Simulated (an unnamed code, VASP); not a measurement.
## One calculation of HfO2, two programs

```xyz
3
Lattice="0.0000 2.3337 2.5575 2.7813 0.0000 2.5575 2.7813 2.3337 0.0000" Properties=species:S:1:pos:R:3 pbc="T T T"
Hf    0.0000    0.0000    0.0000
O     1.3906    1.1669    1.2788
O     4.1719    3.5006    3.8363
```

Change from the starting cell: strain +0.0875 x Voigt [1, -1, 0, 0, 0, 0], atoms carried along.

Alike in both runs: task single point; functional r2SCAN; k mesh 8 × 8 × 8; occupations gaussian, width 0.05 eV; no spin polarisation.

|  | VASP | unnamed code |
| --- | --- | --- |
| version | VASP 6.6.1 | unnamed code |
| potentials or method | VASP PAW PBE potentials, release 64 (Hf_pv, O) | scalar-relativistic, plane waves, PAW |
| plane-wave cutoff (eV) | 520 | 500 |
| valence electrons in the cell | 22 | 38 |

```csv
,VASP,unnamed code,unnamed code less VASP
gap on the k mesh at the Fermi level (eV),1.77,1.79,+0.014
least direct gap on the mesh (eV),2.22,2.23,+0.015
pressure (GPa),-9.0,-5.4,+3.58
"traceless stress, the component that is largest in VASP (GPa)",43.79,43.20,-0.592
```

VASP's potentials were made for PBE, not for r2SCAN. With one functional, cell and mesh, what is left measures potentials, basis and numerics. VASP's potentials hold 22 valence electrons a cell and the unnamed code's 38, so a difference there can come from the potentials and not from the codes.

Neither program's run includes spin-orbit coupling.

Time and hardware:

- unnamed code: 5.9 s of wall time on 1 thread of an Intel Xeon 6975P-C (Granite Rapids), started by `dft run input.yaml --threads 1 --pin off --max-ram 2560MiB --backend cpu --events-out ev --progress --plain --runs-dir out`.

Each run was timed once on a host shared with other jobs, which can slow it. A time includes anything else that the run computed. The unnamed code was a development build.
